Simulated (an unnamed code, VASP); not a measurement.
**One calculation of SiC, two programs**

INCAR

```
ALGO = Normal
DIPOL = 0.5 0.5 0.412
EDIFF = 1E-6
ENCUT = 520
GGA = PE
IDIPOL = 3
ISIF = 2
ISMEAR = 0
IVDW = 12
LASPH = True
LCHARG = False
LDIPOL = True
LREAL = Auto
LWAVE = False
NBANDS = 106
NELM = 80
PREC = Accurate
SIGMA = 0.05
```

KPOINTS

```
k-points
0
Gamma
  3 2 1
```

Contents of POSCAR:

```
SiC
1.0
    6.1499993395      0.0000000000      0.0000000000
    0.0000000000      8.6974124746      0.0000000000
    0.0000000000      0.0000000000     26.8745993395
Si C
20 20
Direct
    0.2500000000      0.7500000000      0.2976788565
    0.2500000000      0.2500000000      0.2976788565
    0.7500000000      0.7500000000      0.2976788565
    0.7500000000      0.2500000000      0.2976788565
    0.5000000000      0.5000000000      0.3548890055
    0.5000000000      0.0000000000      0.3548890055
    0.0000000000      0.5000000000      0.3548890055
    0.0000000000      0.0000000000      0.3548890055
    0.7493576656      0.2468492109      0.4121461464
    0.7490768778      0.7449791551      0.4106293491
    0.2493348285      0.2481384235      0.4125062170
    0.2517247120      0.7450265569      0.4110424422
    0.0009570799      0.0007936207      0.4706531548
    0.0009262523      0.4939384979      0.4699695325
    0.4998197392      0.0010801305      0.4710991402
    0.4976856305      0.4960553963      0.4717977043
    0.2523948396      0.7316871075      0.5176934912
    0.2531598889      0.2344032086      0.5278541270
    0.7373772334      0.7341097792      0.5155946309
    0.7552027929      0.2186585322      0.5211374280
    0.5000000000      0.1250000000      0.2976788565
    0.5000000000      0.6250000000      0.2976788565
    0.0000000000      0.1250000000      0.2976788565
    0.0000000000      0.6250000000      0.2976788565
    0.7500000000      0.8750000000      0.3548890055
    0.7500000000      0.3750000000      0.3548890055
    0.2500000000      0.8750000000      0.3548890055
    0.2500000000      0.3750000000      0.3548890055
    0.0001628964      0.6223770769      0.4134140163
   -0.0003161809      0.1237253406      0.4122772759
    0.5007932691      0.6204590889      0.4129965445
    0.4985954105      0.1234404929      0.4125238435
    0.2494978017      0.3731222626      0.4707766317
    0.2484442545      0.8751854264      0.4683604288
    0.7499756310      0.3742588565      0.4716919606
    0.7507926747      0.8771267508      0.4671482380
    0.5033045565      0.1201919107      0.5268938932
    0.4965907545      0.6283633856      0.5278093150
    0.0055175817      0.1182272702      0.5264902615
   -0.0077373002      0.6318522291      0.5300309012
```

Input for the unnamed code:

```yaml
crystal:
  lattice:
    - [6.1499993395, 0.0, 0.0]
    - [0.0, 8.6974124746, 0.0]
    - [0.0, 0.0, 26.8745993395]
  atoms:
    - { symbol: Si, position: [0.25, 0.75, 0.2976788565] }
    - { symbol: Si, position: [0.25, 0.25, 0.2976788565] }
    - { symbol: Si, position: [0.75, 0.75, 0.2976788565] }
    - { symbol: Si, position: [0.75, 0.25, 0.2976788565] }
    - { symbol: C, position: [0.5, 0.125, 0.2976788565] }
    - { symbol: C, position: [0.5, 0.625, 0.2976788565] }
    - { symbol: C, position: [0.0, 0.125, 0.2976788565] }
    - { symbol: C, position: [0.0, 0.625, 0.2976788565] }
    - { symbol: Si, position: [0.5, 0.5, 0.3548890055] }
    - { symbol: Si, position: [0.5, 0.0, 0.3548890055] }
    - { symbol: Si, position: [0.0, 0.5, 0.3548890055] }
    - { symbol: Si, position: [0.0, 0.0, 0.3548890055] }
    - { symbol: C, position: [0.75, 0.875, 0.3548890055] }
    - { symbol: C, position: [0.75, 0.375, 0.3548890055] }
    - { symbol: C, position: [0.25, 0.875, 0.3548890055] }
    - { symbol: C, position: [0.25, 0.375, 0.3548890055] }
    - { symbol: Si, position: [0.7493576656, 0.2468492109, 0.4121461464] }
    - { symbol: Si, position: [0.7490768778, 0.7449791551, 0.4106293491] }
    - { symbol: Si, position: [0.2493348285, 0.2481384235, 0.412506217] }
    - { symbol: Si, position: [0.251724712, 0.7450265569, 0.4110424422] }
    - { symbol: C, position: [0.0001628964, 0.6223770769, 0.4134140163] }
    - { symbol: C, position: [-0.0003161809, 0.1237253406, 0.4122772759] }
    - { symbol: C, position: [0.5007932691, 0.6204590889, 0.4129965445] }
    - { symbol: C, position: [0.4985954105, 0.1234404929, 0.4125238435] }
    - { symbol: Si, position: [0.0009570799, 0.0007936207, 0.4706531548] }
    - { symbol: Si, position: [0.0009262523, 0.4939384979, 0.4699695325] }
    - { symbol: Si, position: [0.4998197392, 0.0010801305, 0.4710991402] }
    - { symbol: Si, position: [0.4976856305, 0.4960553963, 0.4717977043] }
    - { symbol: C, position: [0.2494978017, 0.3731222626, 0.4707766317] }
    - { symbol: C, position: [0.2484442545, 0.8751854264, 0.4683604288] }
    - { symbol: C, position: [0.749975631, 0.3742588565, 0.4716919606] }
    - { symbol: C, position: [0.7507926747, 0.8771267508, 0.467148238] }
    - { symbol: Si, position: [0.2523948396, 0.7316871075, 0.5176934912] }
    - { symbol: Si, position: [0.2531598889, 0.2344032086, 0.527854127] }
    - { symbol: Si, position: [0.7373772334, 0.7341097792, 0.5155946309] }
    - { symbol: Si, position: [0.7552027929, 0.2186585322, 0.521137428] }
    - { symbol: C, position: [0.5033045565, 0.1201919107, 0.5268938932] }
    - { symbol: C, position: [0.4965907545, 0.6283633856, 0.527809315] }
    - { symbol: C, position: [0.0055175817, 0.1182272702, 0.5264902615] }
    - { symbol: C, position: [-0.0077373002, 0.6318522291, 0.5300309012] }
basis:
  ecutwfc: 420
kpoints:
  mp_grid: { grid: [3, 2, 1] }
hamiltonian:
  xc: pbe
  dispersion: d3bj
scf:
  occupations: { method: gaussian, width: 0.05 }
output:
  forces: true
  eigenvalues: true
  write_density: true
  volumetric_format: npy
efield:
  axis: 3
  dipole_correction: true
  ramp_width: 0.04
```

Alike in both runs: task single point; functional PBE; dispersion D3(BJ); k mesh 3 × 2 × 1; occupations gaussian, width 0.05 eV; no spin polarisation.

|  | VASP | unnamed code |
| --- | --- | --- |
| version | VASP 6.6.1 | unnamed code |
| potentials or method | VASP PAW PBE potentials, release 64 (Si, C) | scalar-relativistic, plane waves, PAW |
| plane-wave cutoff (eV) | 520 | 420 |
| valence electrons in the cell | 160 | 160 |

The unnamed code gave:

* gap on the k mesh at the Fermi level (eV): 0.01
* least direct gap on the mesh (eV): 0.05
* rms of the force components (eV/Å): 0.885

Question: Estimate VASP's values.

Answer: gap on the k mesh at the Fermi level (eV): 0.01; least direct gap on the mesh (eV): 0.05; rms of the force components (eV/Å): 0.882.

How long it took:

|  | unnamed code | VASP |
| --- | --- | --- |
| wall time | 34 s | not given |
| run on | 4 threads | 1 core |
| processor | Intel Xeon Platinum 8259CL (Skylake/Cascade Lake) | Intel Xeon Platinum 8488C (Sapphire Rapids) |
| launch command | `dft run input.yaml --threads 4 --pin off --max-ram 10240MiB --backend cpu --events-out ev --progress --plain --runs-dir out` | `mpirun -np 1 vasp_std > vasp.out` |

Each time is that of a single run on a host shared with other jobs, which can slow it. A run may also have computed things that aren't shown. The unnamed code was a development build. These times show the scale of the cost.
